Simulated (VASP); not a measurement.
# Ir (P6_3/mmc) in VASP: notebook

Runs on Ir. Level: LDA. Tasks: single point.

Everything below comes from runs of VASP 6.6.1. Logs are shortened: lines on timing, memory, paths and dates and some standing lists are left out, and cuts for length are marked.

## (1) The cell of the first run

It takes space group P6_3/mmc (No. 194, hexagonal). Conventional cell: a = 2.705 Å, b = 2.705 Å, c = 4.532 Å, α = 90.00°, β = 90.00°, γ = 120.00°. Within 3.6 Å of Ir (site symmetry -6m2) lie 12 Ir at 2.71 to 2.75 Å.

This isn't the form of Ir at room conditions, which is fcc.

## (2) Single point, LDA

INCAR reads:

```
SYSTEM = Ir
PREC     = Accurate       ! precision mode
ENCUT    = 520            ! plane-wave cutoff, eV
EDIFF    = 1E-6           ! SCF threshold, eV
ISMEAR   = 0              ! smearing method
SIGMA    = 0.15           ! smearing width, eV
LREAL    = .False.        ! projectors in reciprocal space
LASPH    = .True.         ! aspherical terms in the spheres
NELM     = 60             ! most SCF steps
ALGO     = Normal         ! electronic algorithm
ISIF     = 2              ! what is computed and relaxed
LWAVE    = .False.        ! write WAVECAR
LCHARG   = .False.        ! write CHGCAR
NBANDS   = 16             ! bands
```

KPOINTS reads:

```
Automatic mesh
0
Gamma
  18 18 10
  0 0 0
```

POSCAR reads:

```
Ir
1.0
    2.7052421931      0.0000000000      0.0000000000
   -1.3526210966      2.3428084626      0.0000000000
    0.0000000000      0.0000000000      4.5324000000
Ir
2
Direct
    0.6666666667      0.3333333333      0.7500000000
    0.3333333333      0.6666666667      0.2500000000
```

Potentials or basis: VASP PAW LDA potentials, release 64 (Ir).

Launch:

```sh
$ cat potpaw_LDA.64/Ir/POTCAR > POTCAR
$ mpirun -np 1 vasp_std > vasp.out
```

OUTCAR:

```text
SYSTEM = Ir
   PREC = Accurate
   ENCUT = 520
   EDIFF = 1E-6
   ISMEAR = 0
   LREAL = .False.
   LASPH = .True.
   NELM = 60
   ISIF = 2

 ion  position               nearest neighbor table
   1  0.667  0.333  0.750-   2 2.75   2 2.75   2 2.75   2 2.75   2 2.75   2 2.75
   2  0.333  0.667  0.250-   1 2.75   1 2.75   1 2.75   1 2.75   1 2.75   1 2.75

  LATTYP: Found a hexagonal cell.
 ALAT       =     2.7052421931
 C/A-ratio  =     1.6754137621

  Lattice vectors:

 A1 = (   2.7052421931,   0.0000000000,   0.0000000000)
 A2 = (  -1.3526210966,   2.3428084626,   0.0000000000)
 A3 = (   0.0000000000,   0.0000000000,   4.5324000000)

Analysis of symmetry for initial positions (statically):
=====================================================================
 Subroutine PRICEL returns:
 Original cell was already a primitive cell.

 Routine SETGRP: Setting up the symmetry group for a
 hexagonal supercell.

 Subroutine GETGRP returns: Found 24 space group operations
 (whereof 12 operations were pure point group operations)
 out of a pool of 24 trial point group operations.

The static configuration has the point symmetry D_3d.
 The point group associated with its full space group is D_6h.

Analysis of symmetry for dynamics (positions and initial velocities):
=====================================================================
 Subroutine PRICEL returns:
 Original cell was already a primitive cell.

 Routine SETGRP: Setting up the symmetry group for a
 hexagonal supercell.

 Subroutine GETGRP returns: Found 24 space group operations
 (whereof 12 operations were pure point group operations)
 out of a pool of 24 trial point group operations.

The dynamic configuration has the point symmetry D_3d.
 The point group associated with its full space group is D_6h.

 Subroutine INISYM returns: Found 24 space group operations
 (whereof 12 operations are pure point group operations),
 and found     1 'primitive' translations

----------------------------------------------------------------------------------------

                                     Primitive cell

  volume of cell :      28.7257

  direct lattice vectors                    reciprocal lattice vectors
     2.705242193  0.000000000  0.000000000     0.369652670  0.213419069  0.000000000
    -1.352621097  2.342808463  0.000000000     0.000000000  0.426838137  0.000000000
     0.000000000  0.000000000  4.532400000     0.000000000  0.000000000  0.220633660

  length of vectors
     2.705242193  2.705242193  4.532400000     0.426838137  0.426838137  0.220633660

  position of ions in fractional coordinates (direct lattice)
     0.666666667  0.333333333  0.750000000
     0.333333333  0.666666667  0.250000000

  ion indices of the primitive-cell ions
   primitive index   ion index
                 1           1
                 2           2

----------------------------------------------------------------------------------------

 KPOINTS: Automatic mesh

Automatic generation of k-mesh.
 Grid dimensions read from file:
 generate k-points for:   18   18   10

 Generating k-lattice:

  Cartesian coordinates                     Fractional coordinates (reciprocal lattice)
     0.020536259  0.011856615  0.000000000     0.055555556  0.000000000  0.000000000
     0.000000000  0.023713230  0.000000000     0.000000000  0.055555556  0.000000000
     0.000000000  0.000000000  0.022063366     0.000000000  0.000000000  0.100000000

  Length of vectors
     0.023713230  0.023713230  0.022063366

  Shift w.r.t. Gamma in fractional coordinates (k-lattice)
     0.000000000  0.000000000  0.000000000

 Subroutine IBZKPT returns following result:
 ===========================================

 Found    222 irreducible k-points:

 Following reciprocal coordinates:
            Coordinates               Weight
  0.000000  0.000000  0.000000      1.000000
  0.055556 -0.000000  0.000000      6.000000
  0.111111 -0.000000  0.000000      6.000000
  0.166667 -0.000000  0.000000      6.000000
  0.222222 -0.000000  0.000000      6.000000
  0.277778 -0.000000  0.000000      6.000000
[... 16 lines left out ...]
  0.333333  0.111111  0.000000     12.000000
  0.388889  0.111111  0.000000     12.000000
 [... further k-points ...]
   k-points           NKPTS =    222   k-points in BZ     NKDIM =    222   number of bands    NBANDS=     16
   number of dos      NEDOS =    301   number of ions     NIONS =      2
   total plane-waves  NPLWV =  14400
   dimension x,y,z NGX =    20 NGY =   20 NGZ =   36
   dimension x,y,z NGXF=    40 NGYF=   40 NGZF=   72
   ions per type =               2
   NGX,Y,Z   is equivalent  to a cutoff of  12.29, 12.29, 13.20 a.u.
   NGXF,Y,Z  is equivalent  to a cutoff of  24.58, 24.58, 26.41 a.u.
 SYSTEM =  Ir
   PREC   = accura    normal or accurate (medium, high low for compatibility)
   ISTART =      0    job   : 0-new  1-cont  2-samecut
   ICHARG =      2    charge: 1-file 2-atom 10-const
[... 26 lines left out ...]
     AMIX_MAG =   1.60;   BMIX_MAG =  1.00
  volume/ion in A,a.u.               =      14.36        96.93
  Fermi-wavevector in a.u.,A,eV,Ry     =   1.400905  2.647326 26.701898  1.962534
  Thomas-Fermi vector in A             =   2.523819
   LORBIT       =      0    0 simple, 1 ext, 2 COOP (PROOUT), +10 PAW based schemes
   GGA     = CA    functional components
   LHFCALC =     F    Hartree Fock is set to
   AEXX    =    0.0000 exact exchange contribution
   IVDW    =     0    specifies the selected vdW correction
   LEPSILON=     F    determine dielectric tensor
   LRPA    =     F    only Hartree local field effects (RPA)
 non-spin polarized calculation
 Gauss-broadening in eV      SIGMA  =   0.15
  energy-cutoff  :      520.00
  volume of cell :       28.73
 maximum number of plane-waves:       789
 NGX is ok and might be reduce to    20

 number of electron      18.0000002 magnetization

 Free energy of the ion-electron system (eV)
  ---------------------------------------------------
  ext. energy  EPLUGINS =         0.00000000
  ---------------------------------------------------
  free energy    TOTEN  =       -20.46337971 eV

  energy without entropy =      -20.43754805  energy(sigma->0) =      -20.45046388

 E-fermi :  10.1219     XC(G=0): -14.0509

 val. band max:       10.1168673289   @ k =   0.3889   0.1667   0.0000
 cond. band min:      10.1278072444   @ k =   0.0556  -0.0000   0.4000
 fundamental gap:      0.0109399155
 Fermi energy:        10.1219080380

 k-point     1 :       0.0000    0.0000    0.0000
  band No.  band energies     occupation
      1      -0.8989      2.00000
      2       2.0278      2.00000
      3       5.9523      2.00000
      4       6.3864      2.00000
      5       6.3864      2.00000
      6       6.9577      2.00000
[... 8 lines left out ...]
     15      26.1126      0.00000
     16      27.5098      0.00000

 k-point     2 :       0.0556   -0.0000    0.0000
  band No.  band energies     occupation
      1      -0.7756      2.00000
      2       2.1427      2.00000
      3       5.8782      2.00000
      4       6.4349      2.00000
      5       6.4906      2.00000
      6       6.8857      2.00000
[... 8 lines left out ...]
     15      26.2928      0.00000
     16      27.7202      0.00000

 k-point     3 :       0.1111   -0.0000    0.0000
  band No.  band energies     occupation
      1      -0.4157      2.00000
      2       2.4657      2.00000
      3       5.6611      2.00000
      4       6.5410      2.00000
      5       6.7677      2.00000
      6       6.7990      2.00000
[... 8 lines left out ...]
     15      26.7775      0.00000
     16      28.1944      0.00000

 k-point     4 :       0.1667   -0.0000    0.0000
  band No.  band energies     occupation
      1       0.1478      2.00000
      2       2.9137      2.00000
      3       5.3993      2.00000
      4       6.2743      2.00000
      5       6.3391      2.00000
      6       7.0573      2.00000
[... 8 lines left out ...]
     15      27.2027      0.00000
     16      28.1206      0.00000
[... 324 lines left out ...]
 k-point    22 :       0.2778    0.1111    0.0000
  band No.  band energies     occupation
      1       2.5573      2.00000
      2       3.5115      2.00000
      3       4.1134      2.00000
      4       5.3632      2.00000
      5       6.2236      2.00000
      6       6.4131      2.00000
[... 8 lines left out ...]
     15      22.6293      0.00000
     16      25.2650      0.00000

 k-point    23 :       0.3333    0.1111    0.0000
  band No.  band energies     occupation
      1       2.9424      2.00000
      2       3.2837      2.00000
      3       3.7317      2.00000
      4       5.8160      2.00000
      5       6.1442      2.00000
      6       6.7981      2.00000
[... 8 lines left out ...]
     15      21.3612      0.00000
     16      24.7301      0.00000

 k-point    24 :       0.3889    0.1111    0.0000
  band No.  band energies     occupation
      1       3.0601      2.00000
      2       3.1625      2.00000
      3       3.4979      2.00000
      4       6.1507      2.00000
      5       6.2950      2.00000
      6       6.5456      2.00000
[... 8 lines left out ...]
     15      20.3695      0.00000
     16      23.4293      0.00000

 [... further k-points ...]
[... 5 lines left out ...]
  --------------------------------------------------------------------------------------
  -------------------------------------------------------------------------------------
  Total       -1.0086634     -1.0086634     -3.1183666      0.0000000      0.0000000      0.0000000
  in kB      -56.2581779    -56.2581779   -173.9268332      0.0000000      0.0000000      0.0000000
  external PRESSURE =     -95.4810630 kB  Pullay stress =       0.0000000 kB

 VOLUME and BASIS-vectors are now :
 -----------------------------------------------------------------------------
  energy-cutoff  :      520.00
  volume of cell :       28.73
      direct lattice vectors                 reciprocal lattice vectors
     2.705242193  0.000000000  0.000000000     0.369652670  0.213419069  0.000000000
    -1.352621097  2.342808463  0.000000000     0.000000000  0.426838137  0.000000000
     0.000000000  0.000000000  4.532400000     0.000000000  0.000000000  0.220633660

 POSITION                                       TOTAL-FORCE (eV/Angst)
 -----------------------------------------------------------------------------------
      1.35262      0.78094      3.39930        -0.000000      0.000000      0.000000
     -0.00000      1.56187      1.13310         0.000000     -0.000000      0.000000
 -----------------------------------------------------------------------------------
    total drift:                               -0.000000      0.000000     -0.000000

  FREE ENERGIE OF THE ION-ELECTRON SYSTEM (eV)
  ---------------------------------------------------
  free  energy   TOTEN  =       -20.4633797115 eV

  energy  without entropy=      -20.4375480486  energy(sigma->0) =      -20.45046388
```

It took 41 s on 1 thread of Intel Xeon 6975P-C (Granite Rapids), shared host; peak memory 0.2 GiB.

Results:

| Quantity | Value |
| --- | --- |
| Free energy | -20.4634 eV |
| Pressure | -9.5 GPa |
| Band gap on the k mesh | zero (bands 9 and 10 overlap by 3.45 eV) |

Caveat: the stress differs along the axes, from -17 to -6 GPa; spin-orbit coupling is left out, which moves the levels of the heavy elements.

## (3) Single point, LDA

This run uses another cell than the first one, of 14.42 Å³/atom.

INCAR reads:

```
SYSTEM = Ir
PREC     = Accurate       ! precision mode
ENCUT    = 520            ! plane-wave cutoff, eV
EDIFF    = 1E-6           ! SCF threshold, eV
ISMEAR   = 0              ! smearing method
SIGMA    = 0.15           ! smearing width, eV
LREAL    = .FALSE.        ! projectors in reciprocal space
LASPH    = .TRUE.         ! aspherical terms in the spheres
NELM     = 80             ! most SCF steps
ALGO     = Normal         ! electronic algorithm
ISIF     = 2              ! what is computed and relaxed
LWAVE    = .FALSE.        ! write WAVECAR
LCHARG   = .TRUE.         ! write CHGCAR
LELF     = .TRUE.         ! ELF
LVHAR    = .TRUE.       
NBANDS   = 16             ! bands
```

KPOINTS reads:

```
regular mesh
0
G
  18 18 10
  0 0 0
```

POSCAR reads:

```
Ir
1.0
    2.6511000000      0.0000000000      0.0000000000
   -1.3255500000      2.2959199480      0.0000000000
    0.0000000000      0.0000000000      4.7371000000
Ir
2
Direct
    0.6666666667      0.3333333333      0.7500000000
    0.3333333333      0.6666666667      0.2500000000
```

Potentials or basis: VASP PAW LDA potentials, release 64 (Ir).

Launch:

```sh
$ cat potpaw_LDA.64/Ir/POTCAR > POTCAR
$ mpirun -np 1 vasp_std > vasp.out
```

It took 51 s on 1 thread of Intel Xeon 6975P-C (Granite Rapids), shared host; peak memory 0.2 GiB.

Results (log left out):

| Property | Result |
| --- | --- |
| Free energy | -20.2798 eV |
| Pressure | -7.3 GPa |
| Band gap on the k mesh | zero (bands 9 and 10 overlap by 3.53 eV) |

Stress tensor (GPa, compression positive):
```
  4.31   0.00   0.00
  0.00   4.31   0.00
  0.00   0.00 -30.53
```

Levels at points of the mesh, in eV from the Fermi level:
```tsv
k point	band 7	band 8	band 9	band 10	band 11	band 12
(0.00, 0.00, 0.00)	-3.19	-1.46	-1.38	-1.38	0.49	0.49
(0.50, 0.00, 0.00)	-2.81	0.69	1.46	1.69	3.19	4.76
(0.00, 0.00, 0.50)	-3.59	-3.59	-0.21	-0.21	-0.21	-0.21
(0.50, 0.00, 0.50)	-0.74	-0.74	1.59	1.59	2.08	2.08
```

Caveat: the stress differs along the axes, from -31 to 4 GPa; spin-orbit coupling is left out, which moves the levels of the heavy elements.

## (4) Single point, LDA

This run uses another cell than the first one, of 14.56 Å³/atom.

INCAR reads:

```
SYSTEM = Ir
ALGO = Normal ; EDIFF = 1E-6
ENCUT = 520 ; GGA = CA
ISIF = 2 ; ISMEAR = 0
LASPH = .TRUE. ; LCHARG = .FALSE.
LREAL = .FALSE. ; LWAVE = .FALSE.
NBANDS = 16 ; NELM = 60
PREC = Accurate ; SIGMA = 0.15
```

KPOINTS reads:

```
k-points
0
G
  18 18 10
  0 0 0
```

POSCAR reads:

```
Ir
1.0
    2.7684000000      0.0000000000      0.0000000000
   -1.3842000000      2.3975047278      0.0000000000
    0.0000000000      0.0000000000      4.3862377060
Ir
2
Direct
    0.6666666667      0.3333333333      0.7500000000
    0.3333333333      0.6666666667      0.2500000000
```

Launch:

```sh
$ cat potpaw_LDA.64/Ir/POTCAR > POTCAR
$ mpirun -np 1 vasp_std > vasp.out
```

Wall time 40 s (1 thread of Intel Xeon 6975P-C (Granite Rapids), shared host); peak memory 0.21 GiB.

The run converged. Its results:

```yaml
Free_energy: -20.4479 eV
Pressure: -14.0 GPa
Band_gap_on_the_k_mesh: zero (bands 9 and 10 overlap by 3.24 eV)
```

Stress tensor (GPa, compression positive):
```
-16.56   0.00   0.00
  0.00 -16.56   0.00
  0.00   0.00  -8.87
```

Levels at points of the mesh, in eV from the Fermi level:
```tsv
k point	band 7	band 8	band 9	band 10	band 11	band 12
(0.00, 0.00, 0.00)	-3.06	-2.52	-2.52	-0.50	0.23	0.23
(0.50, 0.00, 0.00)	-2.78	0.50	0.95	1.01	2.78	4.15
(0.00, 0.00, 0.50)	-3.92	-3.92	-0.48	-0.48	-0.48	-0.48
(0.50, 0.00, 0.50)	-0.95	-0.95	0.77	0.77	1.96	1.96
```

Caveat: the stress differs along the axes, from -17 to -9 GPa; spin-orbit coupling is left out, which moves the levels of the heavy elements.

## (5) Single point, LDA

This run uses another cell than the first one, of 14.47 Å³/atom.

INCAR reads:

```
SYSTEM = Ir
ALGO = Normal ; EDIFF = 1E-7
ENCUT = 520 ; ISIF = 2
ISMEAR = 0 ; LASPH = .TRUE.
LCHARG = .TRUE. ; LELF = .TRUE.
LREAL = .FALSE. ; LVHAR = .TRUE.
LWAVE = .FALSE. ; NBANDS = 16
NELM = 80 ; PREC = Accurate
SIGMA = 0.15
```

KPOINTS is that of step 4.

POSCAR reads:

```
Ir
1.0
    2.8315000000      0.0000000000      0.0000000000
   -1.4157500000      2.4521509308      0.0000000000
    0.0000000000      0.0000000000      4.1669000000
Ir
2
Direct
    0.6666666667      0.3333333333      0.7500000000
    0.3333333333      0.6666666667      0.2500000000
```

Launch:

```sh
$ cat potpaw_LDA.64/Ir/POTCAR > POTCAR
$ mpirun -np 1 vasp_std > vasp.out
```

Run time: 40 s. Hardware: 1 thread of Intel Xeon 6975P-C (Granite Rapids), shared host; peak memory 0.21 GiB.

Results (log left out):

```yaml
Free_energy: -20.2943 eV
Pressure: -7.9 GPa
Band_gap_on_the_k_mesh: zero (bands 9 and 10 overlap by 2.74 eV)
```

Stress tensor (GPa, compression positive):
```
-17.11   0.00   0.00
  0.00 -17.11   0.00
  0.00   0.00  10.46
```

Levels at points of the mesh, in eV from the Fermi level:
```
           k point  band 7  band 8  band 9  band 10  band 11  band 12
(0.00, 0.00, 0.00)   -3.00   -3.00   -2.94     0.19     0.19     0.28
(0.50, 0.00, 0.00)   -2.34    0.00    0.66     1.34     2.48     3.71
(0.00, 0.00, 0.50)   -3.91   -3.91   -0.40    -0.40    -0.40    -0.40
(0.50, 0.00, 0.50)   -1.03   -1.03    0.43     0.43     1.83     1.83
```

Caveat: the stress differs along the axes, from -17 to 10 GPa; spin-orbit coupling is left out, which moves the levels of the heavy elements.

## (6) Single point, LDA

This run uses another cell than the first one, of 14.56 Å³/atom.

INCAR reads:

```
PREC = Accurate
ENCUT = 520
EDIFF = 1E-6
ISMEAR = 0
SIGMA = 0.15
LREAL = F
LASPH = T
NELM = 80
ALGO = Fast
ISIF = 2
LWAVE = F
LCHARG = F
NBANDS = 16
```

KPOINTS reads:

```
regular mesh
0
Gamma
  18 18 10
```

POSCAR reads:

```
Ir
1.0
    2.7323000000      0.0000000000      0.0000000000
   -1.3661500000      2.3662412107      0.0000000000
    0.0000000000      0.0000000000      4.5032000000
Ir
2
Direct
    0.6666666667      0.3333333333      0.7500000000
    0.3333333333      0.6666666667      0.2500000000
```

Potentials or basis: VASP PAW LDA potentials, release 64 (Ir).

Launch:

```sh
$ cat potpaw_LDA.64/Ir/POTCAR > POTCAR
$ mpirun -np 1 vasp_std > vasp.out
```

Wall time 54 s (1 thread of Intel Xeon 6975P-C (Granite Rapids), shared host); peak memory 0.2 GiB.

Results (log left out):

```
Free energy            : -20.4517 eV
Pressure               : -14.2 GPa
Band gap on the k mesh : zero (bands 9 and 10 overlap by 3.28 eV)
```

Stress tensor (GPa, compression positive):
```
-12.24   0.00   0.00
  0.00 -12.24   0.00
  0.00   0.00 -18.07
```

Levels at points of the mesh, in eV from the Fermi level:
| k point | band 7 | band 8 | band 9 | band 10 | band 11 | band 12 |
| --- | --- | --- | --- | --- | --- | --- |
| (0.00, 0.00, 0.00) | -3.09 | -2.15 | -2.15 | -0.84 | 0.29 | 0.29 |
| (0.50, 0.00, 0.00) | -2.96 | 0.80 | 0.87 | 1.16 | 2.92 | 4.38 |
| (0.00, 0.00, 0.50) | -3.77 | -3.77 | -0.44 | -0.44 | -0.44 | -0.44 |
| (0.50, 0.00, 0.50) | -0.88 | -0.88 | 1.01 | 1.01 | 2.01 | 2.01 |

Caveat: the stress differs along the axes, from -18 to -12 GPa; spin-orbit coupling is left out, which moves the levels of the heavy elements.

## (7) Summary

```csv
cell,gap on the mesh (eV),pressure (GPa)
"a = 2.705, b = 2.705, c = 4.532 Å, angles 90.0, 90.0, 120.0°, 2 atoms",none,-9.5
"a = 2.651, b = 2.651, c = 4.737 Å, angles 90.0, 90.0, 120.0°, 2 atoms",none,-7.3
"a = 2.768, b = 2.768, c = 4.386 Å, angles 90.0, 90.0, 120.0°, 2 atoms",none,-14.0
"a = 2.832, b = 2.831, c = 4.167 Å, angles 90.0, 90.0, 120.0°, 2 atoms",none,-7.9
"a = 2.732, b = 2.732, c = 4.503 Å, angles 90.0, 90.0, 120.0°, 2 atoms",none,-14.2
```

Alike in all rows: task single point; level LDA; potentials or basis VASP PAW LDA potentials, release 64 (Ir); no spin polarisation; k mesh 18 × 18 × 10; cutoff (eV) 520; smearing gaussian 0.15 eV.

Caveats: spin-orbit coupling is left out, which moves the levels of the heavy elements; the stress differs along the axes, from -17 to -6 GPa (at least some runs); the stress differs along the axes, from -31 to 4 GPa (at least some runs); the stress differs along the axes, from -17 to -9 GPa (at least some runs); the stress differs along the axes, from -17 to 10 GPa (at least some runs); the stress differs along the axes, from -18 to -12 GPa (at least some runs).

Total energies depend on the potentials used, so only differences within one code and one set of settings carry meaning.

The gap in the log of VASP goes by the Fermi energy; the results here count the filled bands.